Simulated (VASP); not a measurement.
# SiO2 (Quartz) (P3_121) in VASP: single point with RPBE

Aim: the single point of SiO2 (Quartz) with RPBE.

All numbers are computed with VASP 6.6.1; they aren't measurements. Logs are shortened: lines on timing, memory, paths and dates and some standing lists are left out, and cuts for length are marked.

### Step 1. The cell of the first run

The structure is trigonal, space group P3_121 (No. 152). Conventional cell: a = 5.103 Å, b = 5.103 Å, c = 5.585 Å, α = 90.00°, β = 90.00°, γ = 120.00°. Si (site symmetry 2) has 4 O at 1.63 Å within 2.2 Å. O (site symmetry 1) has 2 Si at 1.63 Å within 2.2 Å.

### Step 2. Single point, RPBE

Contents of INCAR:

```
PREC = Accurate ; ENCUT = 520
EDIFF = 1E-7 ; ISMEAR = 0
SIGMA = 0.02 ; LREAL = F
LASPH = T ; NELM = 80
ALGO = Normal ; ISIF = 2
LWAVE = F ; LCHARG = F
GGA = RP ; NBANDS = 34
```

Contents of KPOINTS:

```
Automatic mesh
0
Gamma
  6 6 4
```

Contents of POSCAR:

```
SiO2
1.0
    5.1032133904      0.0000000000      0.0000000000
   -2.5516066952      4.4195124370      0.0000000000
    0.0000000000      0.0000000000      5.5845312890
Si O
3 6
Direct
    0.5145501022      0.0000000000      0.3333333333
    0.0000000000      0.5145501022      0.6666666667
    0.4854498978      0.4854498978      0.0000000000
    0.1774949375      0.4161823485      0.8581913535
    0.5838176515      0.7613125890      0.1915246869
    0.2386874110      0.8225050625      0.5248580202
    0.4161823485      0.1774949375      0.1418086465
    0.7613125890      0.5838176515      0.8084753131
    0.8225050625      0.2386874110      0.4751419798
```

Potentials or basis: VASP PAW PBE potentials, release 64 (Si, O).

On the command line:

```
cat potpaw_PBE.64/Si/POTCAR potpaw_PBE.64/O/POTCAR > POTCAR
mpirun -np 1 vasp_std > vasp.out
```

OUTCAR:

```text
PREC = Accurate
   ENCUT = 520
   EDIFF = 1E-7
   ISMEAR = 0
   LREAL = F
   LASPH = T
   NELM = 80
   ISIF = 2
   GGA = RP

 ion  position               nearest neighbor table
   1  0.515  0.000  0.333-   5 1.63   9 1.63   7 1.63   6 1.63
   2  0.000  0.515  0.667-   8 1.63   6 1.63   4 1.63   9 1.63
   3  0.485  0.485  0.000-   7 1.63   4 1.63   5 1.63   8 1.63
   4  0.177  0.416  0.858-   3 1.63   2 1.63
   5  0.584  0.761  0.192-   1 1.63   3 1.63
   6  0.239  0.823  0.525-   2 1.63   1 1.63
   7  0.416  0.177  0.142-   3 1.63   1 1.63
   8  0.761  0.584  0.808-   2 1.63   3 1.63
   9  0.823  0.239  0.475-   1 1.63   2 1.63

  LATTYP: Found a hexagonal cell.
 ALAT       =     5.1032133904
 C/A-ratio  =     1.0943166319

  Lattice vectors:

 A1 = (   5.1032133904,   0.0000000000,   0.0000000000)
 A2 = (  -2.5516066952,   4.4195124370,   0.0000000000)
 A3 = (   0.0000000000,   0.0000000000,   5.5845312890)

Analysis of symmetry for initial positions (statically):
=====================================================================
 Subroutine PRICEL returns:
 Original cell was already a primitive cell.

 Routine SETGRP: Setting up the symmetry group for a
 hexagonal supercell.

 Subroutine GETGRP returns: Found  6 space group operations
 (whereof  2 operations were pure point group operations)
 out of a pool of 24 trial point group operations.

The static configuration has the point symmetry C_2 .
 The point group associated with its full space group is D_3 .

Analysis of symmetry for dynamics (positions and initial velocities):
=====================================================================
 Subroutine PRICEL returns:
 Original cell was already a primitive cell.

 Routine SETGRP: Setting up the symmetry group for a
 hexagonal supercell.

 Subroutine GETGRP returns: Found  6 space group operations
 (whereof  2 operations were pure point group operations)
 out of a pool of 24 trial point group operations.

The dynamic configuration has the point symmetry C_2 .
 The point group associated with its full space group is D_3 .

 Subroutine INISYM returns: Found  6 space group operations
 (whereof  2 operations are pure point group operations),
 and found     1 'primitive' translations

----------------------------------------------------------------------------------------

                                     Primitive cell

  volume of cell :     125.9519

  direct lattice vectors                    reciprocal lattice vectors
     5.103213390  0.000000000  0.000000000     0.195954965  0.113134652  0.000000000
    -2.551606695  4.419512437  0.000000000     0.000000000  0.226269303  0.000000000
     0.000000000  0.000000000  5.584531289     0.000000000  0.000000000  0.179066057

  length of vectors
     5.103213390  5.103213390  5.584531289     0.226269303  0.226269303  0.179066057

  position of ions in fractional coordinates (direct lattice)
     0.514550102  0.000000000  0.333333333
     0.000000000  0.514550102  0.666666667
     0.485449898  0.485449898  0.000000000
     0.177494938  0.416182349  0.858191353
     0.583817651  0.761312589  0.191524687
     0.238687411  0.822505062  0.524858020
     0.416182349  0.177494938  0.141808647
     0.761312589  0.583817651  0.808475313
     0.822505062  0.238687411  0.475141980

  ion indices of the primitive-cell ions
   primitive index   ion index
                 1           1
                 2           2
                 3           3
                 4           4
                 5           5
                 6           6
                 7           7
                 8           8
                 9           9

----------------------------------------------------------------------------------------

 KPOINTS: Automatic mesh

Automatic generation of k-mesh.
 Grid dimensions read from file:
 generate k-points for:    6    6    4

 Generating k-lattice:

  Cartesian coordinates                     Fractional coordinates (reciprocal lattice)
     0.032659161  0.018855775  0.000000000     0.166666667 -0.000000000  0.000000000
     0.000000000  0.037711551  0.000000000     0.000000000  0.166666667  0.000000000
     0.000000000  0.000000000  0.044766514     0.000000000  0.000000000  0.250000000

  Length of vectors
     0.037711551  0.037711551  0.044766514

  Shift w.r.t. Gamma in fractional coordinates (k-lattice)
     0.000000000  0.000000000  0.000000000

 Subroutine IBZKPT returns following result:
 ===========================================

 Found     24 irreducible k-points:

 Following reciprocal coordinates:
            Coordinates               Weight
  0.000000  0.000000  0.000000      1.000000
  0.166667 -0.000000  0.000000      6.000000
  0.333333  0.000000  0.000000      6.000000
  0.500000 -0.000000  0.000000      3.000000
  0.166667  0.166667  0.000000      6.000000
  0.333333  0.166667  0.000000     12.000000
[... 16 lines left out ...]
  0.333333  0.166667  0.500000     12.000000
  0.333333  0.333333  0.500000      2.000000
   k-points           NKPTS =     24   k-points in BZ     NKDIM =     24   number of bands    NBANDS=     34
   number of dos      NEDOS =    301   number of ions     NIONS =      9
   total plane-waves  NPLWV =  67200
   dimension x,y,z NGX =    40 NGY =   40 NGZ =   42
   dimension x,y,z NGXF=    80 NGYF=   80 NGZF=   84
   ions per type =               3   6
   NGX,Y,Z   is equivalent  to a cutoff of  13.03, 13.03, 12.50 a.u.
   NGXF,Y,Z  is equivalent  to a cutoff of  26.06, 26.06, 25.01 a.u.
 SYSTEM =  unknown system
   PREC   = accura    normal or accurate (medium, high low for compatibility)
   ISTART =      0    job   : 0-new  1-cont  2-samecut
   ICHARG =      2    charge: 1-file 2-atom 10-const
   ISPIN  =      1    spin polarized calculation?
   LNONCOLLINEAR =      F non collinear calculations
   LSORBIT =      F    spin-orbit coupling
   LASPH  =      T    aspherical Exc in radial PAW
   ENCUT  =  520.0 eV  38.22 Ry    6.18 a.u.   9.49  9.49 10.38*2*pi/ulx,y,z
   NELM   =     80;   NELMIN=  2; NELMDL= -5     # of ELM steps
   EDIFF  = 0.1E-06   stopping-criterion for ELM
   LREAL  =      F    real-space projection
   EDIFFG = 0.1E-05   stopping-criterion for IOM
   NSW    =      0    number of steps for IOM
   IBRION =     -1    ionic relax: 0-MD 1-quasi-New 2-CG
   NFREE  =      0    steps in history (QN), initial steepest desc. (CG)
   ISIF   =      2    stress and relaxation
   ISYM   =      2    0-nonsym 1-usesym 2-fastsym
   POTIM  = 0.5000    time-step for ionic-motion
   TEBEG  =    0.0;   TEEND  =   0.0 temperature during run
   PSTRESS=    0.0 pullay stress
   NELECT =      48.0000    total number of electrons
   NUPDOWN=      -1.0000    fix difference up-down
   EMIN   =  10.00;   EMAX   =-10.00  energy-range for DOS
   EFERMI =   0.00;   METHOD = LEGACY
   ISMEAR =     0;   SIGMA  =   0.02  broadening in eV -4-tet -1-fermi 0-gaus
   EFERMI_NEDOS =   21; number of points for ismear=-14 and -15
   IALGO  =     38    algorithm
   IMIX   =      4    mixing-type and parameters
     AMIX     =   0.40;   BMIX     =  1.00
     AMIX_MAG =   1.60;   BMIX_MAG =  1.00
  volume/ion in A,a.u.               =      13.99        94.44
  Fermi-wavevector in a.u.,A,eV,Ry     =   1.186917  2.242948 19.167502  1.408772
  Thomas-Fermi vector in A             =   2.323079
   LORBIT       =      0    0 simple, 1 ext, 2 COOP (PROOUT), +10 PAW based schemes
   GGA     = RP    functional components
   LHFCALC =     F    Hartree Fock is set to
   AEXX    =    0.0000 exact exchange contribution
   IVDW    =     0    specifies the selected vdW correction
   LEPSILON=     F    determine dielectric tensor
   LRPA    =     F    only Hartree local field effects (RPA)
 non-spin polarized calculation
 Gauss-broadening in eV      SIGMA  =   0.02
  energy-cutoff  :      520.00
  volume of cell :      125.95
 maximum number of plane-waves:      3420
 NGX is ok and might be reduce to    40
   NGX = 19   NGY = 19   NGZ = 21

 number of electron      47.9999987 magnetization

 Free energy of the ion-electron system (eV)
  ---------------------------------------------------
  ext. energy  EPLUGINS =         0.00000000
  ---------------------------------------------------
  free energy    TOTEN  =       -68.33817441 eV

  energy without entropy =      -68.33817441  energy(sigma->0) =      -68.33817441

 E-fermi :   0.5919     XC(G=0):  -8.3166

 val. band max:        0.4646318969   @ k =   0.5000  -0.0000   0.0000
 cond. band min:       6.1708636575   @ k =   0.0000   0.0000   0.0000
 fundamental gap:      5.7062317606
 Fermi energy:         0.5919034291

 k-point     1 :       0.0000    0.0000    0.0000
  band No.  band energies     occupation
      1     -18.7674      2.00000
      2     -17.3953      2.00000
      3     -17.3953      2.00000
      4     -16.8390      2.00000
      5     -16.7966      2.00000
      6     -16.7966      2.00000
[... 26 lines left out ...]
     33      13.1897      0.00000
     34      13.3065      0.00000

 k-point     2 :       0.1667   -0.0000    0.0000
  band No.  band energies     occupation
      1     -18.6967      2.00000
      2     -17.4887      2.00000
      3     -17.3895      2.00000
      4     -16.8406      2.00000
      5     -16.8063      2.00000
      6     -16.8025      2.00000
[... 26 lines left out ...]
     33      12.8601      0.00000
     34      13.1844      0.00000
[... 775 lines left out ...]
     33      11.6315      0.00000
     34      12.0972      0.00000

 k-point    24 :       0.3333    0.3333    0.5000
  band No.  band energies     occupation
      1     -18.2912      2.00000
      2     -17.6808      2.00000
      3     -17.6808      2.00000
      4     -16.8594      2.00000
      5     -16.8240      2.00000
      6     -16.8240      2.00000
[... 26 lines left out ...]
     33      11.9370      0.00000
     34      11.9444      0.00000

------------------------ aborting loop because EDIFF is reached ----------------------------------------

  FORCE on cell =-STRESS in cart. coord.  units (eV):
  Direction    XX          YY          ZZ          XY          YZ          ZX
  --------------------------------------------------------------------------------------
  -------------------------------------------------------------------------------------
  Total       -0.2871120     -0.2871120     -0.2570329     -0.0000000      0.0000000      0.0000000
  in kB       -3.6522210     -3.6522210     -3.2695993     -0.0000000      0.0000000      0.0000000
  external PRESSURE =      -3.5246804 kB  Pullay stress =       0.0000000 kB

 VOLUME and BASIS-vectors are now :
 -----------------------------------------------------------------------------
  energy-cutoff  :      520.00
  volume of cell :      125.95
      direct lattice vectors                 reciprocal lattice vectors
     5.103213390  0.000000000  0.000000000     0.195954965  0.113134652  0.000000000
    -2.551606695  4.419512437  0.000000000     0.000000000  0.226269303  0.000000000
     0.000000000  0.000000000  5.584531289     0.000000000  0.000000000  0.179066057

 POSITION                                       TOTAL-FORCE (eV/Angst)
 -----------------------------------------------------------------------------------
      2.62586      0.00000      1.86151         0.007359     -0.000000     -0.000000
     -1.31293      2.27406      3.72302        -0.003679      0.006373     -0.000000
      1.23868      2.14545      0.00000        -0.003679     -0.006373     -0.000000
     -0.15614      1.83932      4.79260         0.007061      0.031989     -0.010578
      1.03678      3.36463      1.06958        -0.031234     -0.009880     -0.010578
     -0.88064      3.63507      2.93109         0.024173     -0.022109     -0.010578
      1.67097      0.78444      0.79193         0.024173      0.022109      0.010578
      2.39547      2.58019      4.51496         0.007061     -0.031989      0.010578
      3.58838      1.05488      2.65345        -0.031234      0.009880      0.010578
 -----------------------------------------------------------------------------------
    total drift:                                0.000001      0.000001      0.000000

  FREE ENERGIE OF THE ION-ELECTRON SYSTEM (eV)
  ---------------------------------------------------
  free  energy   TOTEN  =       -68.3381744133 eV

  energy  without entropy=      -68.3381744133  energy(sigma->0) =      -68.33817441
```

Wall time 54 s (1 thread of Intel Xeon 6975P-C (Granite Rapids), shared host); peak memory 0.26 GiB.

Results:

```
Free energy            : -68.3382 eV
Pressure               : -0.4 GPa
Largest force          : 0.034 eV/Å
Band gap on the k mesh : 5.71 eV, indirect (least direct gap 6.01 eV)
```

Forces on the atoms (eV/Å):
```
Si   0.007  0.000  0.000
Si  -0.004  0.006  0.000
Si  -0.004 -0.006  0.000
O    0.007  0.032 -0.011
O   -0.031 -0.010 -0.011
O    0.024 -0.022 -0.011
O    0.024  0.022  0.011
O    0.007 -0.032  0.011
O   -0.031  0.010  0.011
```

Caveat: the PAW data sets were made with another functional, which shifts forces and pressure a little. A k mesh can miss the band edges.
